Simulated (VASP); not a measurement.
**Cu3HO: single point with LDA**

Cu3HO:

```
O H Cu
1.0
     3.65392    0.00000    0.00000
     0.00000    3.65392    0.00000
     0.00000    0.00000    3.65392
O H Cu
1 1 3
Direct
  0.00000 0.00000 0.00000
  0.50000 0.50000 0.50000
  0.50000 0.50000 0.00000
  0.50000 0.00000 0.50000
  0.00000 0.50000 0.50000
```

```yaml
Program: VASP 6.6.1
Task: single point
Functional: LDA
Potentials_or_basis: VASP PAW LDA potentials, release 64 (O, H, Cu)
Cutoff: 600 eV
k_mesh: 6 × 6 × 6
Occupations: gaussian, width 0.05 eV
Spin: no spin polarisation
```

| Quantity | Value |
| --- | --- |
| Pressure | -14.8 GPa |
| Band gap on the k mesh | 0.08 eV (least direct gap 0.16 eV) |

Levels at points of the mesh, in eV from the valence-band top:
```tsv
k point	band 17	band 18	band 19	band 20	band 21	band 22	band 23	band 24
(0.00, 0.00, 0.00)	-1.14	-1.14	-1.14	-1.03	4.46	4.46	4.46	6.27
(0.50, 0.00, 0.00)	-1.49	-1.14	-0.63	-0.63	0.47	5.30	5.30	7.19
(0.50, 0.50, 0.00)	-1.46	-1.00	-1.00	-0.23	2.89	3.07	3.07	6.74
(0.50, 0.50, 0.50)	-1.50	-1.16	-1.16	-1.16	3.11	3.11	3.11	5.79
```

It took 32 s on 1 thread of Intel Xeon 8481C (shared host), peak memory 0.16 GiB.

Caveat: the cell stands under tension; semilocal functionals underestimate gaps, and a narrow one can read as zero. A k mesh can miss the band edges.
